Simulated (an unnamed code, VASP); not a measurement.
# One calculation of KF, two programs

```
CELL_PARAMETERS angstrom
0.00000 2.71054 3.01547
2.56823 0.00000 3.01547
2.56823 2.71054 0.00000
ATOMIC_POSITIONS crystal
K 0.00000 0.00000 0.00000
F 0.50000 0.50000 0.50000
```

Change from the starting cell: normal strain along x -0.0525, normal strain along z +0.1125.

Alike in both runs: task single point; functional PBE; k mesh 8 × 8 × 8; occupations gaussian, width 0.05 eV; no spin polarisation.

|  | VASP | unnamed code |
| --- | --- | --- |
| version | VASP 6.6.1 | unnamed code |
| potentials or method | VASP PAW PBE potentials, release 64 (K_sv, F) | scalar-relativistic, plane waves, PAW |
| plane-wave cutoff (eV) | 520 | 520 |
| valence electrons in the cell | 16 | 16 |

```tsv
	VASP	unnamed code	unnamed code less VASP
gap on the k mesh at the Fermi level (eV)	5.54	5.55	+0.016
least direct gap on the mesh (eV)	5.54	5.55	+0.016
pressure (GPa)	-0.1	-0.1	-0.01
traceless stress, the component that is largest in VASP (GPa)	2.90	2.78	-0.125
```

How long it took:

- unnamed code: 2.3 s of wall time on 1 thread of an Intel Xeon 6975P-C (Granite Rapids), started by `dft run input.yaml --threads 1 --pin off --max-ram 2048MiB --backend cpu --events-out ev --progress --plain --runs-dir out`.

Each time is that of a single run on a host shared with other jobs, which can slow it. A run may also have computed things that aren't shown. The unnamed code was a development build. These times show the scale of the cost.
